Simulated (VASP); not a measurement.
# SnO (Pmmn) in VASP: a series of runs

Runs on SnO. Level: PBE. Tasks: single point.

Everything below comes from runs of VASP 6.6.1. Logs are shortened: lines on timing, memory, paths and dates and some standing lists are left out, and cuts for length are marked.

**1. The cell of the first run**

It takes space group Pmmn (No. 59, orthorhombic). Conventional cell: a = 3.868 Å, b = 3.868 Å, c = 5.067 Å, α = 90.00°, β = 90.00°, γ = 90.00°. Sn (site symmetry mm2) has 4 O at 2.22 to 2.29 Å within 2.9 Å. O (site symmetry mm2) has 4 Sn at 2.22 to 2.29 Å and 4 O at 2.74 Å within 2.9 Å.

**2. Single point, PBE (atoms displaced along a vibrational mode)**

Contents of INCAR:

```
SYSTEM = SnO
  PREC = Accurate
  ENCUT = 520
  EDIFF = 1E-6
  ISMEAR = 0
  SIGMA = 0.05
  LREAL = .False.
  LASPH = .True.
  NELM = 100
  ALGO = Normal
  ISIF = 2
  LWAVE = .False.
  LCHARG = .False.
  GGA = PE
  NBANDS = 28
```

Contents of KPOINTS:

```
regular mesh
0
Gamma
  10 10 8
  0 0 0
```

Contents of POSCAR:

```
SnO
1.0
    3.8681707514      0.0000000000      0.0000000000
    0.0000000000      3.8681707514      0.0000000000
    0.0000000000      0.0000000000      5.0672768981
Sn O
2 2
Direct
    0.0000000000      0.5000000000      0.2287361932
    0.5000000000      0.0000000000      0.7712638068
    0.0000000000      0.0000000000     -0.0118406792
    0.5000000000      0.5000000000      0.0118406792
```

Potentials or basis: VASP PAW PBE potentials, release 64 (Sn_d, O).

Launch:

```bash
cat potpaw_PBE.64/Sn_d/POTCAR potpaw_PBE.64/O/POTCAR > POTCAR
mpirun -np 1 vasp_std > vasp.out
```

OUTCAR:

```text
SYSTEM = SnO
   PREC = Accurate
   ENCUT = 520
   EDIFF = 1E-6
   ISMEAR = 0
   LREAL = .False.
   LASPH = .True.
   NELM = 100
   ISIF = 2
   GGA = PE

 ion  position               nearest neighbor table
   1  0.000  0.500  0.229-   4 2.22   4 2.22   3 2.29   3 2.29   2 3.59   2 3.59   2 3.59   2 3.59

   2  0.500  0.000  0.771-   3 2.22   3 2.22   4 2.29   4 2.29   1 3.59   1 3.59   1 3.59   1 3.59

   3  0.000  0.000  0.988-   2 2.22   2 2.22   1 2.29   1 2.29
   4  0.500  0.500  0.012-   1 2.22   1 2.22   2 2.29   2 2.29

  LATTYP: Found a simple tetragonal cell.
 ALAT       =     3.8681707514
 C/A-ratio  =     1.3099930752

  Lattice vectors:

 A1 = (   3.8681707514,   0.0000000000,   0.0000000000)
 A2 = (   0.0000000000,   3.8681707514,   0.0000000000)
 A3 = (   0.0000000000,   0.0000000000,   5.0672768981)

Analysis of symmetry for initial positions (statically):
=====================================================================
 Subroutine PRICEL returns:
 Original cell was already a primitive cell.

 Routine SETGRP: Setting up the symmetry group for a
 simple tetragonal supercell.

 Subroutine GETGRP returns: Found  8 space group operations
 (whereof  4 operations were pure point group operations)
 out of a pool of 16 trial point group operations.

The static configuration has the point symmetry C_2v.
 The point group associated with its full space group is D_2h.

Analysis of symmetry for dynamics (positions and initial velocities):
=====================================================================
 Subroutine PRICEL returns:
 Original cell was already a primitive cell.

 Routine SETGRP: Setting up the symmetry group for a
 simple tetragonal supercell.

 Subroutine GETGRP returns: Found  8 space group operations
 (whereof  4 operations were pure point group operations)
 out of a pool of 16 trial point group operations.

The dynamic configuration has the point symmetry C_2v.
 The point group associated with its full space group is D_2h.

 Subroutine INISYM returns: Found  8 space group operations
 (whereof  4 operations are pure point group operations),
 and found     1 'primitive' translations

----------------------------------------------------------------------------------------

                                     Primitive cell

  volume of cell :      75.8204

  direct lattice vectors                    reciprocal lattice vectors
     3.868170751  0.000000000  0.000000000     0.258520129  0.000000000  0.000000000
     0.000000000  3.868170751  0.000000000     0.000000000  0.258520129  0.000000000
     0.000000000  0.000000000  5.067276898     0.000000000  0.000000000  0.197344653

  length of vectors
     3.868170751  3.868170751  5.067276898     0.258520129  0.258520129  0.197344653

  position of ions in fractional coordinates (direct lattice)
     0.000000000  0.500000000  0.228736193
     0.500000000  0.000000000  0.771263807
     0.000000000  0.000000000  0.988159321
     0.500000000  0.500000000  0.011840679

  ion indices of the primitive-cell ions
   primitive index   ion index
                 1           1
                 2           2
                 3           3
                 4           4

----------------------------------------------------------------------------------------

 KPOINTS: regular mesh

Automatic generation of k-mesh.
 Grid dimensions read from file:
 generate k-points for:   10   10    8

 Generating k-lattice:

  Cartesian coordinates                     Fractional coordinates (reciprocal lattice)
     0.025852013  0.000000000  0.000000000     0.100000000  0.000000000  0.000000000
     0.000000000  0.025852013  0.000000000     0.000000000  0.100000000  0.000000000
     0.000000000  0.000000000  0.024668082     0.000000000  0.000000000  0.125000000

  Length of vectors
     0.025852013  0.025852013  0.024668082

  Shift w.r.t. Gamma in fractional coordinates (k-lattice)
     0.000000000  0.000000000  0.000000000

 Subroutine IBZKPT returns following result:
 ===========================================

 Found    180 irreducible k-points:

 Following reciprocal coordinates:
            Coordinates               Weight
  0.000000  0.000000  0.000000      1.000000
  0.100000  0.000000  0.000000      2.000000
  0.000000  0.100000  0.000000      2.000000
  0.200000  0.000000  0.000000      2.000000
  0.000000  0.200000  0.000000      2.000000
  0.300000  0.000000  0.000000      2.000000
[... 16 lines left out ...]
 -0.200000  0.300000  0.000000      4.000000
  0.400000  0.200000  0.000000      4.000000
 [... further k-points ...]
   k-points           NKPTS =    180   k-points in BZ     NKDIM =    180   number of bands    NBANDS=     28
   number of dos      NEDOS =    301   number of ions     NIONS =      4
   total plane-waves  NPLWV =  36000
   dimension x,y,z NGX =    30 NGY =   30 NGZ =   40
   dimension x,y,z NGXF=    60 NGYF=   60 NGZF=   80
   ions per type =               2   2
   NGX,Y,Z   is equivalent  to a cutoff of  12.89, 12.89, 13.12 a.u.
   NGXF,Y,Z  is equivalent  to a cutoff of  25.79, 25.79, 26.25 a.u.
 SYSTEM =  SnO
   PREC   = accura    normal or accurate (medium, high low for compatibility)
   ISTART =      0    job   : 0-new  1-cont  2-samecut
   ICHARG =      2    charge: 1-file 2-atom 10-const
   ISPIN  =      1    spin polarized calculation?
   LNONCOLLINEAR =      F non collinear calculations
   LSORBIT =      F    spin-orbit coupling
   LASPH  =      T    aspherical Exc in radial PAW
   ENCUT  =  520.0 eV  38.22 Ry    6.18 a.u.   7.19  7.19  9.42*2*pi/ulx,y,z
   NELM   =    100;   NELMIN=  2; NELMDL= -5     # of ELM steps
   EDIFF  = 0.1E-05   stopping-criterion for ELM
   LREAL  =      F    real-space projection
   EDIFFG = 0.1E-04   stopping-criterion for IOM
   NSW    =      0    number of steps for IOM
   IBRION =     -1    ionic relax: 0-MD 1-quasi-New 2-CG
   NFREE  =      0    steps in history (QN), initial steepest desc. (CG)
   ISIF   =      2    stress and relaxation
   ISYM   =      2    0-nonsym 1-usesym 2-fastsym
   POTIM  = 0.5000    time-step for ionic-motion
   TEBEG  =    0.0;   TEEND  =   0.0 temperature during run
   PSTRESS=    0.0 pullay stress
   NELECT =      40.0000    total number of electrons
   NUPDOWN=      -1.0000    fix difference up-down
   EMIN   =  10.00;   EMAX   =-10.00  energy-range for DOS
   EFERMI =   0.00;   METHOD = LEGACY
   ISMEAR =     0;   SIGMA  =   0.05  broadening in eV -4-tet -1-fermi 0-gaus
   EFERMI_NEDOS =   21; number of points for ismear=-14 and -15
   IALGO  =     38    algorithm
   IMIX   =      4    mixing-type and parameters
     AMIX     =   0.40;   BMIX     =  1.00
     AMIX_MAG =   1.60;   BMIX_MAG =  1.00
  volume/ion in A,a.u.               =      18.96       127.92
  Fermi-wavevector in a.u.,A,eV,Ry     =   1.322816  2.499760 23.808057  1.749843
  Thomas-Fermi vector in A             =   2.452470
   LORBIT       =      0    0 simple, 1 ext, 2 COOP (PROOUT), +10 PAW based schemes
   GGA     = PE    functional components
   LHFCALC =     F    Hartree Fock is set to
   AEXX    =    0.0000 exact exchange contribution
   IVDW    =     0    specifies the selected vdW correction
   LEPSILON=     F    determine dielectric tensor
   LRPA    =     F    only Hartree local field effects (RPA)
 non-spin polarized calculation
 Gauss-broadening in eV      SIGMA  =   0.05
  energy-cutoff  :      520.00
  volume of cell :       75.82
 maximum number of plane-waves:      2060
 NGX is ok and might be reduce to    30

 number of electron      39.9999995 magnetization

 Free energy of the ion-electron system (eV)
  ---------------------------------------------------
  ext. energy  EPLUGINS =         0.00000000
  ---------------------------------------------------
  free energy    TOTEN  =       -22.70280270 eV

  energy without entropy =      -22.70280270  energy(sigma->0) =      -22.70280270

 E-fermi :   6.3513     XC(G=0):  -9.8221

 val. band max:        6.1344859715   @ k =   0.0000   0.1000   0.0000
 cond. band min:       6.6322624757   @ k =   0.5000   0.5000   0.0000
 fundamental gap:      0.4977765043
 Fermi energy:         6.3512648240

 k-point     1 :       0.0000    0.0000    0.0000
  band No.  band energies     occupation
      1     -15.6144      2.00000
      2     -15.2551      2.00000
      3     -15.2461      2.00000
      4     -15.2377      2.00000
      5     -15.2118      2.00000
      6     -15.1992      2.00000
[... 20 lines left out ...]
     27      13.0226      0.00000
     28      13.6697      0.00000

 k-point     2 :       0.1000    0.0000    0.0000
  band No.  band energies     occupation
      1     -15.6080      2.00000
      2     -15.2497      2.00000
      3     -15.2447      2.00000
      4     -15.2366      2.00000
      5     -15.2131      2.00000
      6     -15.1959      2.00000
[... 20 lines left out ...]
     27      13.1282      0.00000
     28      14.4578      0.00000

 k-point     3 :       0.0000    0.1000    0.0000
  band No.  band energies     occupation
      1     -15.6100      2.00000
      2     -15.2603      2.00000
      3     -15.2442      2.00000
      4     -15.2364      2.00000
      5     -15.2128      2.00000
      6     -15.1965      2.00000
[... 20 lines left out ...]
     27      13.3769      0.00000
     28      14.2703      0.00000

 k-point     4 :       0.2000    0.0000    0.0000
  band No.  band energies     occupation
      1     -15.5902      2.00000
      2     -15.2558      2.00000
      3     -15.2409      2.00000
      4     -15.2345      2.00000
      5     -15.2332      2.00000
      6     -15.2164      2.00000
[... 20 lines left out ...]
     27      13.3367      0.00000
     28      15.9126      0.00000

 k-point     5 :       0.0000    0.2000    0.0000
  band No.  band energies     occupation
      1     -15.5975      2.00000
      2     -15.2991      2.00000
      3     -15.2384      2.00000
      4     -15.2329      2.00000
      5     -15.2154      2.00000
      6     -15.2048      2.00000
[... 20 lines left out ...]
     27      13.5955      0.00000
     28      15.7223      0.00000

 k-point     6 :       0.3000    0.0000    0.0000
  band No.  band energies     occupation
      1     -15.5630      2.00000
      2     -15.3366      2.00000
      3     -15.2361      2.00000
      4     -15.2278      2.00000
      5     -15.2230      2.00000
      6     -15.2206      2.00000
[... 463 lines left out ...]
      5     -15.2195      2.00000
      6     -15.2116      2.00000
[... 20 lines left out ...]
     27      14.7999      0.00000
     28      15.2570      0.00000

 k-point    22 :       0.3000    0.2000    0.0000
  band No.  band energies     occupation
      1     -15.5614      2.00000
      2     -15.3952      2.00000
      3     -15.2386      2.00000
      4     -15.2240      2.00000
      5     -15.2173      2.00000
      6     -15.2160      2.00000
[... 20 lines left out ...]
     27      14.3566      0.00000
     28      14.7176      0.00000

 k-point    23 :      -0.2000    0.3000    0.0000
  band No.  band energies     occupation
      1     -15.5674      2.00000
      2     -15.4062      2.00000
      3     -15.2373      2.00000
      4     -15.2244      2.00000
      5     -15.2158      2.00000
      6     -15.2102      2.00000
[... 20 lines left out ...]
     27      14.2914      0.00000
     28      14.7780      0.00000

 k-point    24 :       0.4000    0.2000    0.0000
  band No.  band energies     occupation
      1     -15.5360      2.00000
      2     -15.4529      2.00000
      3     -15.2309      2.00000
      4     -15.2215      2.00000
      5     -15.2179      2.00000
      6     -15.2176      2.00000
[... 20 lines left out ...]
     27      13.9542      0.00000
     28      14.3638      0.00000

 [... further k-points ...]

------------------------ aborting loop because EDIFF is reached ----------------------------------------

  FORCE on cell =-STRESS in cart. coord.  units (eV):
  Direction    XX          YY          ZZ          XY          YZ          ZX
  --------------------------------------------------------------------------------------
  -------------------------------------------------------------------------------------
  Total        0.8827286     -0.6065063      0.1471292      0.0000000      0.0000000      0.0000000
  in kB       18.6531364    -12.8162219      3.1090205      0.0000000      0.0000000      0.0000000
  external PRESSURE =       2.9819783 kB  Pullay stress =       0.0000000 kB

 VOLUME and BASIS-vectors are now :
 -----------------------------------------------------------------------------
  energy-cutoff  :      520.00
  volume of cell :       75.82
      direct lattice vectors                 reciprocal lattice vectors
     3.868170751  0.000000000  0.000000000     0.258520129  0.000000000  0.000000000
     0.000000000  3.868170751  0.000000000     0.000000000  0.258520129  0.000000000
     0.000000000  0.000000000  5.067276898     0.000000000  0.000000000  0.197344653

 POSITION                                       TOTAL-FORCE (eV/Angst)
 -----------------------------------------------------------------------------------
      0.00000      1.93409      1.15907         0.000000      0.000000      0.111929
      1.93409      0.00000      3.90821         0.000000      0.000000     -0.111929
      0.00000      0.00000      5.00728         0.000000      0.000000      0.385826
      1.93409      1.93409      0.06000         0.000000      0.000000     -0.385826
 -----------------------------------------------------------------------------------
    total drift:                                0.000000      0.000000      0.000000

  FREE ENERGIE OF THE ION-ELECTRON SYSTEM (eV)
  ---------------------------------------------------
  free  energy   TOTEN  =       -22.7028027046 eV

  energy  without entropy=      -22.7028027046  energy(sigma->0) =      -22.70280270
```

It took 3.6 min on 1 thread of Intel Xeon Platinum 8559C (Emerald Rapids), shared host; peak memory 0.4 GiB.

What came out:

```yaml
Free_energy: -22.7028 eV
Pressure: 0.3 GPa
Largest_force: 0.386 eV/Å
Band_gap_on_the_k_mesh: 0.50 eV (least direct gap 1.92 eV)
```

Forces on the atoms (eV/Å):
```
Sn   0.000  0.000  0.112
Sn   0.000  0.000 -0.112
O    0.000  0.000  0.386
O    0.000  0.000 -0.386
```

Stress tensor (GPa, compression positive):
```
 1.87  0.00  0.00
 0.00 -1.28  0.00
 0.00  0.00  0.31
```

Levels at points of the mesh, in eV from the valence-band top:
```
           k point  band 16  band 17  band 18  band 19  band 20  band 21  band 22  band 23  band 24  band 25
(0.00, 0.00, 0.00)    -5.75    -3.17    -3.05    -2.76    -0.01     1.91     4.07     4.85     5.00     5.33
(0.50, 0.00, 0.00)    -4.53    -4.37    -4.37    -2.36    -2.36     3.29     3.29     5.66     5.66     5.71
(0.00, 0.50, 0.00)    -4.73    -4.59    -4.59    -2.28    -2.28     2.77     2.77     5.67     5.67     6.16
(0.50, 0.50, 0.00)    -4.74    -2.29    -2.29    -1.70    -1.70     0.50     0.50     4.58     4.58     6.80
(0.00, 0.00, 0.50)    -3.41    -3.22    -3.07    -2.76    -1.93     1.71     3.17     3.49     3.76     7.57
(0.50, 0.00, 0.50)    -4.88    -4.34    -4.34    -1.59    -1.59     2.57     2.57     5.35     5.35     6.60
(0.00, 0.50, 0.50)    -5.13    -4.56    -4.56    -1.48    -1.48     2.37     2.37     5.78     5.78     6.12
(0.50, 0.50, 0.50)    -5.08    -2.49    -2.49    -2.11    -2.11     2.58     2.58     3.78     3.78     5.50
```

Caveat: the cell differs from its parent crystal (atoms displaced along a vibrational mode); semilocal functionals underestimate gaps, and a narrow one can read as zero; spin-orbit coupling is left out, which moves the levels of the heavy elements.

**3. Single point, PBE (atoms displaced along a vibrational mode)**

Contents of INCAR:

```
PREC = Accurate
ENCUT = 520
EDIFF = 1E-6
ISMEAR = 0
SIGMA = 0.05
LREAL = False
LASPH = True
NELM = 80
ALGO = Normal
ISIF = 2
LWAVE = False
LCHARG = False
GGA = PE
NBANDS = 28
```

Contents of KPOINTS:

```
Automatic mesh
0
Gamma
  10 10 8
```

Edit POSCAR of step 2 so:

```diff
@@ -10,3 +10,3 @@
     0.5000000000      0.0000000000      0.7712638068
-    0.0000000000      0.0000000000     -0.0118406792
-    0.5000000000      0.5000000000      0.0118406792
+    0.0000000000      0.0000000000      0.0059203396
+    0.5000000000      0.5000000000     -0.0059203396
```

Potentials or basis: VASP PAW PBE potentials, release 64 (Sn_d, O).

Launch:

```bash
cat potpaw_PBE.64/Sn_d/POTCAR potpaw_PBE.64/O/POTCAR > POTCAR
mpirun -np 1 vasp_std > vasp.out
```

Wall time 3.5 min (1 thread of Intel Xeon Platinum 8559C (Emerald Rapids), shared host); peak memory 0.41 GiB.

The run converged. Its results:

* Free energy: -22.7202 eV
* Pressure: 0.2 GPa
* Largest force: 0.193 eV/Å
* Band gap on the k mesh: 0.50 eV (least direct gap 1.91 eV)

Forces on the atoms (eV/Å):
```
Sn   0.000  0.000  0.086
Sn   0.000  0.000 -0.086
O    0.000  0.000 -0.193
O    0.000  0.000  0.193
```

Stress tensor (GPa, compression positive):
```
-0.58  0.00  0.00
 0.00  0.99  0.00
 0.00  0.00  0.25
```

Levels at points of the mesh, in eV from the valence-band top:
```csv
k point,band 18,band 19,band 20,band 21,band 22,band 23
"(0.00, 0.00, 0.00)",-2.96,-2.82,0.00,1.91,4.06,4.88
"(0.50, 0.00, 0.00)",-4.53,-2.31,-2.31,2.91,2.91,5.68
"(0.00, 0.50, 0.00)",-4.42,-2.35,-2.35,3.17,3.17,5.68
"(0.50, 0.50, 0.00)",-2.26,-1.73,-1.73,0.50,0.50,4.57
"(0.00, 0.00, 0.50)",-2.98,-2.83,-1.94,1.72,3.23,3.40
"(0.50, 0.00, 0.50)",-4.50,-1.51,-1.51,2.42,2.42,5.67
"(0.00, 0.50, 0.50)",-4.39,-1.56,-1.56,2.52,2.52,5.45
"(0.50, 0.50, 0.50)",-2.40,-2.19,-2.19,2.60,2.60,3.76
```

Caveat: the cell differs from its parent crystal (atoms displaced along a vibrational mode); semilocal functionals underestimate gaps, and a narrow one can read as zero; spin-orbit coupling is left out, which moves the levels of the heavy elements. A k mesh can miss the band edges.
